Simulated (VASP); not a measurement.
# F (Fm-3m) in VASP: relaxation of cell and atoms with PBE

Aim: the relaxation of cell and atoms of F with PBE.

Everything below comes from runs of VASP 6.6.1. Logs are shortened: lines on timing, memory, paths and dates and some standing lists are left out, and cuts for length are marked.

## Step 1: The cell of the first run

It takes space group Fm-3m (No. 225, cubic). Conventional cell: a = 2.724 Å, b = 2.724 Å, c = 2.724 Å, α = 90.00°, β = 90.00°, γ = 90.00°. F (site symmetry m-3m) has 12 F at 1.93 Å within 2.6 Å.

## Step 2: Relaxation of cell and atoms, PBE, target pressure 220 GPa, at which the enthalpy is minimised

Input file INCAR:

```
ALGO = Normal
EDIFF = 1E-7
EDIFFG = -0.005
ENCUT = 600
GGA = PE
GGA_COMPAT = F
IBRION = 2
ISIF = 3
ISMEAR = -1
LASPH = T
LCHARG = F
LREAL = F
LWAVE = F
NELM = 120
NELMIN = 4
NSW = 60
PREC = Accurate
PSTRESS = 2200.0
SIGMA = 0.08
```

Input file KPOINTS:

```
k-points
0
Gamma
  22 22 22
```

Input file POSCAR:

```
F
1.0
    0.0000000000      1.3622093047      1.3622093047
    1.3622093047      0.0000000000      1.3622093047
    1.3622093047      1.3622093047      0.0000000000
F
1
Direct
    0.0000000000      0.0000000000      0.0000000000
```

Potentials or basis: VASP PAW PBE potentials, release 64 (F).

Command:

```sh
> cat potpaw_PBE.64/F/POTCAR > POTCAR
> mpirun -np 1 vasp_std > vasp.out
```

OUTCAR:

```text
EDIFF = 1E-7
   EDIFFG = -0.005
   ENCUT = 600
   GGA = PE
   IBRION = 2
   ISIF = 3
   ISMEAR = -1
   LASPH = T
   LREAL = F
   NELM = 120
   NELMIN = 4
   NSW = 60
   PREC = Accurate
   PSTRESS = 2200.0

 ion  position               nearest neighbor table
   1  0.000  0.000  0.000-

  LATTYP: Found a face centered cubic cell.
 ALAT       =     2.7244186094

  Lattice vectors:

 A1 = (   0.0000000000,   1.3622093047,   1.3622093047)
 A2 = (   1.3622093047,   0.0000000000,   1.3622093047)
 A3 = (   1.3622093047,   1.3622093047,   0.0000000000)

Analysis of symmetry for initial positions (statically):
=====================================================================
 Subroutine PRICEL returns:
 Original cell was already a primitive cell.

 Routine SETGRP: Setting up the symmetry group for a
 face centered cubic supercell.

 Subroutine GETGRP returns: Found 48 space group operations
 (whereof 48 operations were pure point group operations)
 out of a pool of 48 trial point group operations.

The static configuration has the point symmetry O_h .

Analysis of symmetry for dynamics (positions and initial velocities):
=====================================================================
 Subroutine PRICEL returns:
 Original cell was already a primitive cell.

 Routine SETGRP: Setting up the symmetry group for a
 face centered cubic supercell.

 Subroutine GETGRP returns: Found 48 space group operations
 (whereof 48 operations were pure point group operations)
 out of a pool of 48 trial point group operations.

The dynamic configuration has the point symmetry O_h .

 Subroutine INISYM returns: Found 48 space group operations
 (whereof 48 operations are pure point group operations),
 and found     1 'primitive' translations

----------------------------------------------------------------------------------------

                                     Primitive cell

  volume of cell :       5.0555

  direct lattice vectors                    reciprocal lattice vectors
     0.000000000  1.362209305  1.362209305    -0.367050789  0.367050789  0.367050789
     1.362209305  0.000000000  1.362209305     0.367050789 -0.367050789  0.367050789
     1.362209305  1.362209305  0.000000000     0.367050789  0.367050789 -0.367050789

  length of vectors
     1.926454873  1.926454873  1.926454873     0.635750615  0.635750615  0.635750615

  position of ions in fractional coordinates (direct lattice)
     0.000000000  0.000000000  0.000000000

  ion indices of the primitive-cell ions
   primitive index   ion index
                 1           1

----------------------------------------------------------------------------------------

 KPOINTS: k-points

Automatic generation of k-mesh.
 Grid dimensions read from file:
 generate k-points for:   22   22   22

 Generating k-lattice:

  Cartesian coordinates                     Fractional coordinates (reciprocal lattice)
    -0.016684127  0.016684127  0.016684127     0.045454545  0.000000000  0.000000000
     0.016684127 -0.016684127  0.016684127     0.000000000  0.045454545  0.000000000
     0.016684127  0.016684127 -0.016684127     0.000000000  0.000000000  0.045454545

  Length of vectors
     0.028897755  0.028897755  0.028897755

  Shift w.r.t. Gamma in fractional coordinates (k-lattice)
     0.000000000  0.000000000  0.000000000

 Subroutine IBZKPT returns following result:
 ===========================================

 Found    328 irreducible k-points:

 Following reciprocal coordinates:
            Coordinates               Weight
  0.000000  0.000000  0.000000      1.000000
  0.045455  0.000000  0.000000      8.000000
  0.090909  0.000000  0.000000      8.000000
  0.136364  0.000000  0.000000      8.000000
  0.181818  0.000000  0.000000      8.000000
  0.227273  0.000000  0.000000      8.000000
[... 16 lines left out ...]
  0.500000  0.045455  0.000000     24.000000
 -0.454545  0.045455  0.000000     24.000000
 [... further k-points ...]
   k-points           NKPTS =    328   k-points in BZ     NKDIM =    328   number of bands    NBANDS=      7
   number of dos      NEDOS =    301   number of ions     NIONS =      1
   total plane-waves  NPLWV =   4096
   dimension x,y,z NGX =    16 NGY =   16 NGZ =   16
   dimension x,y,z NGXF=    32 NGYF=   32 NGZF=   32
   ions per type =               1
   NGX,Y,Z   is equivalent  to a cutoff of  13.81, 13.81, 13.81 a.u.
   NGXF,Y,Z  is equivalent  to a cutoff of  27.61, 27.61, 27.61 a.u.
 SYSTEM =  unknown system
   PREC   = accura    normal or accurate (medium, high low for compatibility)
   ISTART =      0    job   : 0-new  1-cont  2-samecut
   ICHARG =      2    charge: 1-file 2-atom 10-const
   ISPIN  =      1    spin polarized calculation?
   LNONCOLLINEAR =      F non collinear calculations
   LSORBIT =      F    spin-orbit coupling
   LASPH  =      T    aspherical Exc in radial PAW
   ENCUT  =  600.0 eV  44.10 Ry    6.64 a.u.   3.85  3.85  3.85*2*pi/ulx,y,z
   NELM   =    120;   NELMIN=  4; NELMDL= -5     # of ELM steps
   EDIFF  = 0.1E-06   stopping-criterion for ELM
   LREAL  =      F    real-space projection
   EDIFFG = -.5E-02   stopping-criterion for IOM
   NSW    =     60    number of steps for IOM
   IBRION =      2    ionic relax: 0-MD 1-quasi-New 2-CG
   NFREE  =      1    steps in history (QN), initial steepest desc. (CG)
   ISIF   =      3    stress and relaxation
   ISYM   =      2    0-nonsym 1-usesym 2-fastsym
   POTIM  = 0.5000    time-step for ionic-motion
   TEBEG  =    0.0;   TEEND  =   0.0 temperature during run
   PSTRESS= 2200.0 pullay stress
   NELECT =       7.0000    total number of electrons
   NUPDOWN=      -1.0000    fix difference up-down
   EMIN   =  10.00;   EMAX   =-10.00  energy-range for DOS
   EFERMI =   0.00;   METHOD = LEGACY
   ISMEAR =    -1;   SIGMA  =   0.08  broadening in eV -4-tet -1-fermi 0-gaus
   EFERMI_NEDOS =   21; number of points for ismear=-14 and -15
   IALGO  =     38    algorithm
   IMIX   =      4    mixing-type and parameters
     AMIX     =   0.40;   BMIX     =  1.00
     AMIX_MAG =   1.60;   BMIX_MAG =  1.00
  volume/ion in A,a.u.               =       5.06        34.12
  Fermi-wavevector in a.u.,A,eV,Ry     =   1.824681  3.448148 45.300075  3.329462
  Thomas-Fermi vector in A             =   2.880364
   LORBIT       =      0    0 simple, 1 ext, 2 COOP (PROOUT), +10 PAW based schemes
   GGA     = PE    functional components
   LHFCALC =     F    Hartree Fock is set to
   AEXX    =    0.0000 exact exchange contribution
   IVDW    =     0    specifies the selected vdW correction
   LEPSILON=     F    determine dielectric tensor
   LRPA    =     F    only Hartree local field effects (RPA)
 conjugate gradient relaxation of ions
 non-spin polarized calculation
  energy-cutoff  :      600.00
  volume of cell :        5.06
 maximum number of plane-waves:       178
   NGX =  7   NGY =  7   NGZ =  7

--------------------------------------- Ionic step        1  -------------------------------------------

 number of electron       6.9999994 magnetization

 Free energy of the ion-electron system (eV)
  ---------------------------------------------------
  ext. energy  EPLUGINS =         0.00000000
  ---------------------------------------------------
  free energy    TOTEN  =         0.94843356 eV

  energy without entropy =        0.96875469  energy(sigma->0) =        0.95859413

------------------------ aborting loop because EDIFF is reached ----------------------------------------

  FORCE on cell =-STRESS in cart. coord.  units (eV):
  Direction    XX          YY          ZZ          XY          YZ          ZX
  --------------------------------------------------------------------------------------
  -------------------------------------------------------------------------------------
  Total        6.8538729      6.8538729      6.8538729      0.0000000     -0.0000000      0.0000000
  in kB     2172.1264603   2172.1264603   2172.1264603      0.0000000     -0.0000000      0.0000000
  external PRESSURE =     -27.8735397 kB  Pullay stress =    2200.0000000 kB

 VOLUME and BASIS-vectors are now :
 -----------------------------------------------------------------------------
  energy-cutoff  :      600.00
  volume of cell :        5.06
      direct lattice vectors                 reciprocal lattice vectors
     0.000000000  1.362209305  1.362209305    -0.367050789  0.367050789  0.367050789
     1.362209305  0.000000000  1.362209305     0.367050789 -0.367050789  0.367050789
     1.362209305  1.362209305  0.000000000     0.367050789  0.367050789 -0.367050789
[... 44 lines left out ...]
  FREE ENERGIE OF THE ION-ELECTRON SYSTEM (eV)
  ---------------------------------------------------
  free  energy   TOTEN  =         1.0374671064 eV

  energy  without entropy=        1.0573990873  energy(sigma->0) =        1.04743310

  enthalpy is  TOTEN    =         7.8913031339 eV   P V=        6.8538360275

--------------------------------------- Ionic step        3  -------------------------------------------

 number of electron       6.9999994 magnetization

 Free energy of the ion-electron system (eV)
  ---------------------------------------------------
  ext. energy  EPLUGINS =         0.00000000
  ---------------------------------------------------
  free energy    TOTEN  =         0.97115795 eV

  energy without entropy =        0.99137772  energy(sigma->0) =        0.98126784

 E-fermi :   5.7760     XC(G=0): -14.6282

 val. band max:        5.7716130354   @ k =   0.5000   0.1818   0.0909
 cond. band min:       5.7835088998   @ k =   0.4091   0.2727   0.1364
 fundamental gap:      0.0118958645
 Fermi energy:         5.7759684177

 k-point     1 :       0.0000    0.0000    0.0000
  band No.  band energies     occupation
      1     -23.3832      2.00000
      2       7.3233      0.00000
      3       7.3233      0.00000
      4       7.3233      0.00000
      5      30.0127      0.00000
      6      50.4636      0.00000
      7      50.4636      0.00000

 k-point     2 :       0.0455    0.0000    0.0000
  band No.  band energies     occupation
      1     -23.2980      2.00000
      2       7.0931      0.00000
      3       7.2982      0.00000
      4       7.2983      0.00000
      5      30.1498      0.00000
      6      49.1816      0.00000
      7      50.5654      0.00000
[... 201 lines left out ...]
 k-point    23 :       0.5000    0.0455    0.0000
  band No.  band energies     occupation
      1     -16.9620      2.00000
      2      -4.8392      2.00000
      3       6.0175      0.09317
      4       6.1338      0.02256
      5      33.7613      0.00000
      6      37.7263      0.00000
      7      46.3683      0.00000

 k-point    24 :      -0.4545    0.0455    0.0000
  band No.  band energies     occupation
      1     -17.0401      2.00000
      2      -4.7273      2.00000
      3       5.9764      0.15104
      4       6.1885      0.01145
      5      33.7704      0.00000
      6      37.7439      0.00000
      7      46.4195      0.00000

 [... further k-points ...]

------------------------ aborting loop because EDIFF is reached ----------------------------------------

  FORCE on cell =-STRESS in cart. coord.  units (eV):
  Direction    XX          YY          ZZ          XY          YZ          ZX
  --------------------------------------------------------------------------------------
  -------------------------------------------------------------------------------------
  Total        6.9189344      6.9189344      6.9189344      0.0000000      0.0000000      0.0000000
  in kB     2199.9939000   2199.9939000   2199.9939000      0.0000000      0.0000000      0.0000000
  external PRESSURE =      -0.0061000 kB  Pullay stress =    2200.0000000 kB

 VOLUME and BASIS-vectors are now :
 -----------------------------------------------------------------------------
  energy-cutoff  :      600.00
  volume of cell :        5.04
      direct lattice vectors                 reciprocal lattice vectors
    -0.000000000  1.360711665  1.360711665    -0.367454776  0.367454776  0.367454776
     1.360711665 -0.000000000  1.360711665     0.367454776 -0.367454776  0.367454776
     1.360711665  1.360711665  0.000000000     0.367454776  0.367454776 -0.367454776

 POSITION                                       TOTAL-FORCE (eV/Angst)
 -----------------------------------------------------------------------------------
      0.00000      0.00000      0.00000        -0.000000      0.000000      0.000000
 -----------------------------------------------------------------------------------
    total drift:                                0.000000      0.000000      0.000000

  FREE ENERGIE OF THE ION-ELECTRON SYSTEM (eV)
  ---------------------------------------------------
  free  energy   TOTEN  =         0.9711579501 eV

  energy  without entropy=        0.9913777203  energy(sigma->0) =        0.98126784

  enthalpy is  TOTEN    =         7.8901115438 eV   P V=        6.9189535937

 reached required accuracy - stopping structural energy minimisation
```

It took 8.2 s on 1 thread of Intel Xeon 8481C, shared host; peak memory 0.12 GiB.

What came out:

```yaml
Free_energy: 0.9712 eV
Relaxed_volume: 5.04 Å³/atom
Relaxed_cell: a = 1.924 Å, b = 1.924 Å, c = 1.924 Å, α = 60.00°, β = 60.00°, γ = 60.00°
Space_group_after_relaxing_to_0.1_Å: Fm-3m (No. 225)
Energy_change_on_relaxing_the_run_minimises_the_enthalpy: +22.7 meV/atom
Ionic_steps: 3
Pressure_after_relaxing: 220.0 GPa
Band_gap_on_the_k_mesh: zero (an odd number of electrons rules out a gap without spin polarisation)
```

Step by step:
```tsv
step	energy change (eV)	largest force (eV/Å)	pressure (GPa)	volume (Å³)
1	0.0000	0.0000	217.21	5.06
2	0.0890	0.0000	228.11	4.99
3	0.0227	0.0000	220.00	5.04
```

Final structure:
```
F
1.0
     0.00000    1.36071    1.36071
     1.36071    0.00000    1.36071
     1.36071    1.36071    0.00000
F
1
Direct
  0.00000 0.00000 0.00000
```

Caveat: the cell is relaxed towards a set pressure, so the run minimises the enthalpy, not the energy; an odd number of electrons without spin polarisation forces a metal; a magnetic or distorted state may lie lower.
